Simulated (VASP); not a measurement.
Input of a VASP 6.6.1 run:

Contents of INCAR:

```
PREC     = Accurate       # precision mode
ENCUT    = 400            # plane-wave cutoff, eV
EDIFF    = 1E-6           # SCF threshold, eV
ISMEAR   = 0              # smearing method
SIGMA    = 0.05           # smearing width, eV
LREAL    = False          # projectors in reciprocal space
LASPH    = True           # aspherical terms in the spheres
NELM     = 120            # most SCF steps
ALGO     = Normal         # electronic algorithm
ISIF     = 2              # what is computed and relaxed
LWAVE    = False          # write WAVECAR
LCHARG   = False          # write CHGCAR
GGA      = PS             # functional
NBANDS   = 72             # bands
NELECT   = 120.0        
GGA_COMPAT= False
```

The input KPOINTS:

```
Automatic mesh
0
Gamma
  4 4 4
```

Contents of POSCAR:

```
Ca7S8
1.0
    0.0000000000      5.6343722939     -5.6343722939
    5.6343722939      5.6343722939      0.0000000000
    5.6343722939      0.0000000000     -5.6343722939
Ca S
7 8
Direct
    0.0000000000      0.4460857162      0.4999999739
    0.5152940467     -0.0032945107      0.4959793841
    0.4847059899      0.5079788574      0.5040206525
   -0.0040205898     -0.0032945107      1.0152940206
    0.0040206786      0.5079788574      0.9847059638
    0.4999999739     -0.0122386304      0.9999999478
    0.4999999739      0.5073241261      0.9999999478
    0.2480858429      0.7420879881      0.2519141310
    0.2719371245      0.2473988099      0.2280628494
    0.7537538839      0.7392637161      0.2537539100
    0.7473670145      0.2636086014      0.2473670406
    0.2526329333      0.7583426826      0.7526329072
    0.2462461527      0.2467714996      0.7462461266
    0.7519141049      0.7420879881      0.7480858169
    0.7280627346      0.2473988986      0.7719371872
```

Potentials or basis: VASP PAW PBE potentials, release 64 (Ca_sv, S).

The run is started by

```bash
$ cat potpaw_PBE.64/Ca_sv/POTCAR potpaw_PBE.64/S/POTCAR > POTCAR
$ mpirun -np 1 vasp_std > vasp.out
```

(1) Predict the largest force.

Answers

(1) 0.811 eV/Å.

Caveat: the cell carries a net charge on a neutralising background, which shifts energy and pressure; the PAW data sets were made with another functional, which shifts forces and pressure a little.

The PBEsol single point behind this (15 atoms in its input) took 12 min (wall time) on one MPI rank of virtual AMD Turin. The host was shared, so the time is rough.
